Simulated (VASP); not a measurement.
Set up this calculation in VASP 6.6.1, as the native input.

```
Task                   : single point
Functional             : PBE
Potentials or basis    : VASP PAW PBE potentials, release 64 (Ta_pv, As)
Cutoff                 : 520 eV
k mesh                 : 11 × 11 × 11
Occupations            : gaussian, width 0.017 eV
Spin                   : no spin polarisation
Dipole correction      : no
Further INCAR settings : ALGO = Normal; EDIFF = 1e-06; NBANDS = 24
```

The structure of TaAs lies in POSCAR:

```
TaAs
1.0
   -1.7218133622      1.7218133622      5.8679415361
    1.7218133622     -1.7218133622      5.8679415361
    1.7218133622      1.7218133622     -5.8679415361
Ta As
2 2
Direct
    0.4999673000      0.4999673000      0.0000000000
    0.2499673000      0.7499673000      0.5000000000
    0.0826321200      0.0826321200      0.0000000000
    0.8326321200      0.3326321200      0.5000000000
```

One way to write it, as run:

INCAR

```
SYSTEM = TaAs
ALGO = Normal
EDIFF = 1E-6
ENCUT = 520
GGA = PE
ISIF = 2
ISMEAR = 0
LASPH = .True.
LCHARG = .False.
LREAL = .False.
LWAVE = .False.
NBANDS = 24
NELM = 100
PREC = Accurate
SIGMA = 0.017
```

KPOINTS

```
k-points
0
Gamma
  11 11 11
  0 0 0
```

Potentials or basis: VASP PAW PBE potentials, release 64 (Ta_pv, As).

Command:

```sh
$ cat potpaw_PBE.64/Ta_pv/POTCAR potpaw_PBE.64/As/POTCAR > POTCAR
$ mpirun -np 1 vasp_std > vasp.out
```

Results of the run:

* Pressure: 2.6 GPa
* Largest force: 0.028 eV/Å
* Band gap on the k mesh: 0.01 eV (least direct gap 0.04 eV)

Caveat: spin-orbit coupling is left out, which moves the levels of the heavy elements.

Wall time 3.8 min on 1 thread of AMD EPYC 9R45 96-Core Processor (Zen 5), with other jobs on the host, peak memory 0.41 GiB.
